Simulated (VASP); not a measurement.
Wanted: the native input for a VASP 6.6.1 run.

- Task: relaxation of cell and atoms
- Functional: PBEsol
- Potentials or basis: VASP PAW PBE potentials, release 64 (Hg)
- Cutoff: 600 eV
- k mesh: 16 × 16 × 16
- Occupations: gaussian, width 0.1 eV
- Spin: no spin polarisation
- Dipole correction: no
- Further INCAR settings: ALGO = Normal; EDIFF = 1e-06; IBRION = 2; EDIFFG = -0.005; NSW = 100; ISIF = 3

The structure of Hg lies in POSCAR:

```
Hg
1.0
   -1.8147931878      1.8147931878      1.8154054302
    1.8147931878     -1.8147931878      1.8154054302
    1.8147931878      1.8147931878     -1.8154054302
Hg
1
Direct
    0.5000000000      0.5000000000      0.0000000000
```

These files were run (other wordings do the same):

INCAR

```
SYSTEM = Hg
PREC     = Accurate       ! precision mode
ENCUT    = 600            ! plane-wave cutoff, eV
EDIFF    = 1E-6           ! SCF threshold, eV
ISMEAR   = 0              ! smearing method
SIGMA    = 0.1            ! smearing width, eV
LREAL    = .FALSE.        ! projectors in reciprocal space
LASPH    = .TRUE.         ! aspherical terms in the spheres
NELM     = 100            ! most SCF steps
ALGO     = Normal         ! electronic algorithm
ISIF     = 3              ! what is computed and relaxed
LWAVE    = .FALSE.        ! write WAVECAR
LCHARG   = .FALSE.        ! write CHGCAR
GGA      = PS             ! functional
IBRION   = 2              ! ionic algorithm
NSW      = 100            ! ionic steps
EDIFFG   = -0.005         ! ionic threshold
```

KPOINTS

```
Automatic mesh
0
G
  16 16 16
  0 0 0
```

Potentials or basis: VASP PAW PBE potentials, release 64 (Hg).

Command:

```bash
$ cat potpaw_PBE.64/Hg/POTCAR > POTCAR
$ mpirun -np 1 vasp_std > vasp.out
```

It gave:

```json
{
 "Relaxed volume": "24.14 Å³/atom",
 "Relaxed cell": "a = 3.154 Å, b = 3.154 Å, c = 3.154 Å, α = 109.48°, β = 109.48°, γ = 109.46°",
 "Space group after relaxing (to 0.1 Å)": "Im-3m (No. 229)",
 "Energy gained by relaxing": "0.3 meV/atom",
 "Ionic steps": "3",
 "Pressure after relaxing": "0.0 GPa",
 "Band gap on the k mesh": "zero (bands 6 and 7 overlap by 4.37 eV)"
}
```

Caveat: the PAW data sets were made with another functional, which shifts forces and pressure a little; spin-orbit coupling is left out, which moves the levels of the heavy elements.

Run time: 90 s on 1 thread of AMD EPYC 9R45 96-Core Processor (Zen 5), on a shared host, peak memory 0.22 GiB.
